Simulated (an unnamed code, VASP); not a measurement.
# B6C in VASP and in the unnamed code

```
CELL_PARAMETERS angstrom
4.12473 0.00000 0.00000
0.00000 4.12473 0.00000
0.00000 0.00000 4.12473
ATOMIC_POSITIONS crystal
B 0.69648 0.00000 0.00000
B 0.30352 0.00000 0.00000
B 0.00000 0.00000 0.69648
B 0.00000 0.00000 0.30352
B 0.00000 0.30352 0.00000
B 0.00000 0.69648 0.00000
C 0.50000 0.50000 0.50000
```

Change from the starting cell: species swapped into the KB6 type (Pm-3m, No. 221).

Alike in both runs: functional PBE; k mesh 4 × 4 × 4; occupations gaussian, width 0.2 eV; no spin polarisation.

The unnamed code relaxed the structure, and its values are those at the end. VASP's run is a single point on that final structure, the one shown.

|  | VASP | unnamed code |
| --- | --- | --- |
| version | VASP 6.6.1 | unnamed code |
| potentials or method | VASP PAW PBE potentials, release 64 (B, C), cutoff 600 eV | scalar-relativistic, plane waves, PAW |
| valence electrons in the cell | 22 | 22 |

The unnamed code gave:

```
gap on the k mesh at the Fermi level (eV) : none
pressure (GPa)                            : 0.1
rms of the force components (eV/Å)        : 0.004
```

Question: Estimate VASP's values.

Answer: gap on the k mesh at the Fermi level (eV): none; pressure (GPa): 0.1; rms of the force components (eV/Å): 0.005.

A gap of «none» marks a metal or a gap that the smearing closes. The functional is the same, so the differences come from potentials, cutoffs and numerics.

The k mesh is coarse, so the values compare programs but aren't converged.

Cost of the runs:

|  | VASP | unnamed code |
| --- | --- | --- |
| wall time | not given | 15 s |
| run on | 1 core | 1 thread |
| processor | AMD EPYC 7R13 | Arm Neoverse N1 |
| launch command | `mpirun -np 1 vasp_std > vasp.out` | `dft run input.yaml --threads 1 --pin off --max-ram 2560MiB --backend cpu --events-out ev --progress --plain --runs-dir out` |

Each run was timed once on a shared host, so it is rough. The unnamed code's time covers its whole relaxation, of 8 steps. The unnamed code was a development build.
